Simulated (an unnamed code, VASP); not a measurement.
One calculation of FeAu, two programs

```
Au Fe
1.0
     1.41175    0.81507    4.46945
    -1.41175    0.81507    4.46945
     0.00000   -1.63015    4.46945
Au Fe
1 1
Direct
  0.00000 0.00000 0.00000
  0.50000 0.50000 0.50000
```

Alike in both runs: task relaxation of cell and atoms; functional PBE; k mesh 11 × 11 × 11; occupations fermi-dirac, width 0.05 eV; collinear spin.

```csv
,VASP,unnamed code
version,VASP 6.6.1,unnamed code
potentials or method,"VASP PAW PBE potentials, release 64 (Au, Fe)",unnamed-code PAW
plane-wave cutoff (eV),600,420
valence electrons in the cell,19,35
```

The unnamed code gave:

```
gap on the k mesh at the Fermi level, each at its own relaxed structure (eV)  : none
net moment per atom (μB)                                                      : 1.46
size of the moment on the site where the two differ most (μB)                 : 2.93
relaxed volume (Å³/atom)                                                      : 15.33
relaxed length of the cell vector where the two differ most in proportion (Å) : 4.775
```

Problem. Which values does VASP return?

Solution. gap on the k mesh at the Fermi level, each at its own relaxed structure (eV): none; net moment per atom (μB): 1.45; size of the moment on the site where the two differ most (μB): 2.88; relaxed volume (Å³/atom): 15.30; relaxed length of the cell vector where the two differ most in proportion (Å): 4.771.

Site moments also hang on the region over which each program counts them. A gap of «none» marks a metal or a gap that the smearing closes. VASP's potentials hold 19 valence electrons a cell and the unnamed code's 35, so a difference there can come from the potentials and not from the codes.

Neither program's run includes spin-orbit coupling. Noted on the unnamed code's run: the plane-wave basis is chosen anew once the cell has moved, so the energies of steps on either side of that aren't comparable.

Run times:

- unnamed code: 40 s of wall time on 2 threads of an Arm Neoverse V2, started by `dft run input.yaml --threads 2 --pin off --max-ram 5632MiB --backend cpu --events-out ev --progress --plain --runs-dir out`.

Each run was timed once on a host shared with other jobs, which can slow it. The unnamed code's time covers its whole relaxation, of 6 steps. The unnamed code was a development build.
